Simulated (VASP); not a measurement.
# Ge (Fm-3m) in VASP: notebook, part 2 of 2

VASP 6.6.1. The steps go on from the part before.

## (4) Electric field gradients, PBE

This run uses another cell than the first one, of 19.58 Å³/atom, 1.063 times its volume.

File INCAR:

```
PREC = Accurate
ENCUT = 520
EDIFF = 1E-8
ISMEAR = -1
SIGMA = 0.08
LREAL = F
LASPH = T
NELM = 100
ALGO = Normal
ISIF = 2
LWAVE = F
LCHARG = F
GGA = PE
LEFG = T
NBANDS = 13
```

File KPOINTS:

```
Automatic mesh
0
Gamma
  16 16 16
```

File POSCAR:

```
Ge
1.0
    0.0000000000      2.1393227805      2.1393227805
    2.1393227805      0.0000000000      2.1393227805
    2.1393227805      2.1393227805      0.0000000000
Ge
1
Direct
    0.0000000000      0.0000000000      0.0000000000
```

Potentials or basis: VASP PAW PBE potentials, release 64 (Ge_d).

Started as:

```
> cat potpaw_PBE.64/Ge_d/POTCAR > POTCAR
> mpirun -np 1 vasp_std > vasp.out
```

OUTCAR:

```text
PREC = Accurate
   ENCUT = 520
   EDIFF = 1E-8
   ISMEAR = -1
   LREAL = F
   LASPH = T
   NELM = 100
   ISIF = 2
   GGA = PE

 ion  position               nearest neighbor table
   1  0.000  0.000  0.000-

  LATTYP: Found a face centered cubic cell.
 ALAT       =     4.2786455610

  Lattice vectors:

 A1 = (   0.0000000000,   2.1393227805,   2.1393227805)
 A2 = (   2.1393227805,   0.0000000000,   2.1393227805)
 A3 = (   2.1393227805,   2.1393227805,   0.0000000000)

Analysis of symmetry for initial positions (statically):
=====================================================================
 Subroutine PRICEL returns:
 Original cell was already a primitive cell.

 Routine SETGRP: Setting up the symmetry group for a
 face centered cubic supercell.

 Subroutine GETGRP returns: Found 48 space group operations
[... 563 lines left out ...]
  external PRESSURE =      -0.1889602 kB  Pullay stress =       0.0000000 kB

 VOLUME and BASIS-vectors are now :
 -----------------------------------------------------------------------------
  energy-cutoff  :      520.00
  volume of cell :       19.58
      direct lattice vectors                 reciprocal lattice vectors
     0.000000000  2.139322781  2.139322781    -0.233718822  0.233718822  0.233718822
     2.139322781  0.000000000  2.139322781     0.233718822 -0.233718822  0.233718822
     2.139322781  2.139322781  0.000000000     0.233718822  0.233718822 -0.233718822

 POSITION                                       TOTAL-FORCE (eV/Angst)
 -----------------------------------------------------------------------------------
      0.00000      0.00000      0.00000        -0.000000     -0.000000     -0.000000
 -----------------------------------------------------------------------------------
    total drift:                                0.000000      0.000000      0.000000

  FREE ENERGIE OF THE ION-ELECTRON SYSTEM (eV)
  ---------------------------------------------------
  free  energy   TOTEN  =        -4.1926653163 eV

  energy  without entropy=       -4.1818856523  energy(sigma->0) =       -4.18727548

 Electric field gradients (V/A^2)
---------------------------------------------------------------------
 ion       V_xx      V_yy      V_zz      V_xy      V_xz      V_yz
---------------------------------------------------------------------
   1      -0.000     0.000    -0.000    -0.003    -0.003    -0.003
---------------------------------------------------------------------

 Electric field gradients after diagonalization (V/A^2)
 (convention: |V_zz| > |V_xx| > |V_yy|)
----------------------------------------------------------------------
 ion       V_xx      V_yy      V_zz     asymmetry (V_yy - V_xx)/ V_zz
----------------------------------------------------------------------
   1       0.003     0.003    -0.006       0.000
----------------------------------------------------------------------

           NMR quadrupolar parameters

 Cq : quadrupolar parameter    Cq=e*Q*V_zz/h
 eta: asymmetry parameters     (V_yy - V_xx)/ V_zz
 Q  : nuclear electric quadrupole moment in mb (millibarn)
----------------------------------------------------------------------
 ion       Cq(MHz)       eta       Q (mb)
----------------------------------------------------------------------
   1      -0.000       0.000       1.000
----------------------------------------------------------------------
```

OSZICAR:

```text
N       E                     dE             d eps       ncg     rms          rms(c)
DAV:   1     0.627752956216E+02    0.62775E+02   -0.70756E+03  4123   0.293E+03
DAV:   2     0.149503344987E+01   -0.61280E+02   -0.58744E+02  3975   0.421E+02
DAV:   3    -0.412634330137E+01   -0.56214E+01   -0.55940E+01  4355   0.718E+01
DAV:   4    -0.420372879066E+01   -0.77385E-01   -0.77373E-01  4400   0.914E+00
DAV:   5    -0.420449767239E+01   -0.76888E-03   -0.76888E-03  4465   0.995E-01    0.103E+00
DAV:   6    -0.419628543431E+01    0.82122E-02   -0.56895E-03  4810   0.157E+00    0.571E-01
DAV:   7    -0.419278581874E+01    0.34996E-02   -0.41054E-03  4755   0.997E-01    0.531E-02
DAV:   8    -0.419265962087E+01    0.12620E-03   -0.36423E-04  4575   0.442E-01    0.219E-02
DAV:   9    -0.419266518669E+01   -0.55658E-05   -0.54345E-06  4540   0.273E-02    0.474E-03
DAV:  10    -0.419266550403E+01   -0.31734E-06   -0.22962E-07  4555   0.956E-03    0.314E-04
DAV:  11    -0.419266532337E+01    0.18066E-06   -0.18098E-08  4272   0.242E-03    0.897E-05
DAV:  12    -0.419266530655E+01    0.16817E-07   -0.95838E-10  2730   0.719E-04    0.329E-05
DAV:  13    -0.419266531664E+01   -0.10093E-07   -0.18235E-10  2225   0.277E-04    0.645E-06
DAV:  14    -0.419266531627E+01    0.37289E-09   -0.39440E-11  2160   0.108E-04
   1 F= -.41926653E+01 E0= -.41872755E+01  d E =-.107797E-01
```

Wall time 11 s (1 thread of Intel Xeon 6975P-C (Granite Rapids), shared host); peak memory 0.15 GiB.

What came out:

```yaml
Free_energy: -4.1927 eV
Pressure: 0.0 GPa
Band_gap_on_the_k_mesh: zero (band 7 reaches 15.04 eV, above the bottom of band 8 at 4.14 eV)
```

Caveat: without QUAD_EFG the Cq values of the log hold for a quadrupole moment of 1 mb, not for the nuclei.

## (5) Summary

| cell | gap on the mesh (eV) | pressure (GPa) |
| --- | --- | --- |
| a = 2.964 Å, angles 60.0°, 1 atom | none | 4.4 |
| a = 2.995 Å, angles 60.0°, 1 atom | none | 2.1 |
| a = 3.025 Å, angles 60.0°, 1 atom | none | 0.0 |

Alike in all rows: task electric field gradients; level PBE; potentials or basis VASP PAW PBE potentials, release 64 (Ge_d); no spin polarisation; k mesh 16 × 16 × 16; cutoff (eV) 520; smearing fermi-dirac 0.08 eV.

Absolute energies hang on the potentials; compare differences alone.
